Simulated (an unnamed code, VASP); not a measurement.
## TlRuS3: VASP beside the unnamed code

```xyz
5
Lattice="4.6506 0.0000 0.0000 0.0000 4.6506 0.0000 0.0000 0.0000 4.6506" Properties=species:S:1:pos:R:3 pbc="T T T"
Tl    2.3253    2.3253    2.3253
Ru    0.0000    0.0000    0.0000
S     2.3253    0.0000    0.0000
S     0.0000    2.3253    0.0000
S     0.0000    0.0000    2.3253
```

Alike in both runs: task relaxation of cell and atoms; functional PBE; k mesh 8 × 8 × 8; occupations gaussian, width 0.1 eV; no spin polarisation.

|  | VASP | unnamed code |
| --- | --- | --- |
| version | VASP 6.6.1 | unnamed code |
| potentials or method | VASP PAW PBE potentials, release 64 (Tl_d, Ru_pv, S) | scalar-relativistic, plane waves, PAW |
| plane-wave cutoff (eV) | 600 | 420 |
| valence electrons in the cell | 45 | 47 |

The unnamed code gave:

```
gap on the k mesh at the Fermi level, each at its own relaxed structure (eV)  : none
relaxed volume (Å³/atom)                                                      : 20.98
relaxed length of the cell vector where the two differ most in proportion (Å) : 4.717
```

Which values does VASP return?

gap on the k mesh at the Fermi level, each at its own relaxed structure (eV): none; relaxed volume (Å³/atom): 20.96; relaxed length of the cell vector where the two differ most in proportion (Å): 4.715.

A gap of «none» marks a metal or a gap that the smearing closes. VASP's potentials hold 45 valence electrons a cell and the unnamed code's 47, so a difference there can come from the potentials and not from the codes.

Neither program's run includes spin-orbit coupling.

How long it took:

|  | VASP | unnamed code |
| --- | --- | --- |
| wall time | not given | 12 s |
| run on | 1 core | 1 thread |
| processor | Intel Xeon Platinum 8124M (Skylake/Cascade Lake) | Intel Xeon 6975P-C (Granite Rapids) |
| launch command | `mpirun -np 1 vasp_std > vasp.out` | `dft run input.yaml --threads 1 --pin off --max-ram 2048MiB --backend cpu --events-out ev --progress --plain --runs-dir out` |

Each run was timed once on a shared host, so it is rough. The unnamed code's time covers its whole relaxation, of 4 steps. The unnamed code was a development build. These times show the scale of the cost.
